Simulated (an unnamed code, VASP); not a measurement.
**AgI: VASP beside the unnamed code**

```
Ag I
1.0
     4.65075    0.00000    0.00000
    -2.32537    4.02766    0.00000
     0.00000    0.00000    7.59971
Ag I
2 2
Cartesian
  2.3254 1.3426 4.7690
  0.0000 2.6851 0.9691
  2.3254 1.3426 0.0188
  0.0000 2.6851 3.8187
```

Alike in both runs: task single point; functional PBE; k mesh 6 × 6 × 4; occupations fermi-dirac, width 0.02 eV; no spin polarisation.

```csv
,VASP,unnamed code
version,VASP 6.6.1,unnamed code
potentials or method,"VASP PAW PBE potentials, release 64 (Ag, I)","plane waves, PAW"
plane-wave cutoff (eV),500,420
valence electrons in the cell,36,72
```

```tsv
	VASP	unnamed code	unnamed code less VASP
gap on the k mesh at the Fermi level (eV)	1.37	1.37	-0.002
pressure (GPa)	0.6	0.6	+0.06
```

VASP's potentials hold 36 valence electrons a cell and the unnamed code's 72, so a difference there can come from the potentials and not from the codes.

Neither program's run includes spin-orbit coupling.

Cost of the runs:

|  | VASP | unnamed code |
| --- | --- | --- |
| wall time | not given | 9.3 s |
| run on | 1 core | 2 threads |
| processor | Intel Xeon 6975P-C (Granite Rapids) | Intel Xeon 6975P-C (Granite Rapids) |
| launch command | `mpirun -np 1 vasp_std > vasp.out` | `dft run input.yaml --threads 2 --pin off --max-ram 2211MiB --backend cpu --events-out ev --progress --plain --runs-dir out` |

Each run was timed once on a shared host, so it is rough. A time includes anything else that the run computed. The unnamed code was a development build. These times show the scale of the cost.
